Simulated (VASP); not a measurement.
Runs of VASP 6.6.1 on K2Pd. The structure is that of space group P4/mmm (No. 123), or close to it. The cells are those of the table. 

```csv
cell,gap on the mesh (eV),pressure (GPa)
"a = 5.778, b = 5.778, c = 3.737 Å, 3 atoms",none,-2.4
"a = 5.667, b = 5.667, c = 3.665 Å, 3 atoms",none,(a)
"a = 5.629, b = 5.629, c = 3.641 Å, 3 atoms",none,-1.8
"a = 5.590, b = 5.590, c = 3.616 Å, 3 atoms",none,-1.6
```

Alike in all rows: task single point; level LDA; potentials or basis VASP PAW LDA potentials, release 64 (K_sv, Pd); no spin polarisation; k mesh 5 × 5 × 8; cutoff (eV) 500; smearing methfessel-paxton 0.05 eV.

Q: Fill in the values left out.

A: (a) -2.0.

A k mesh can miss the band edges, and the runs leave out spin-orbit coupling on Pd.

A gap of «none» marks levels without a gap at the run's occupations.

Run times: 4 timed runs behind this (LDA single point; inputs of 3 atoms) needed 34 to 80 s of wall time each, on one MPI rank of Intel Xeon (Emerald Rapids) or Intel Xeon 8481C. The hosts were shared with other jobs, which can slow a run.
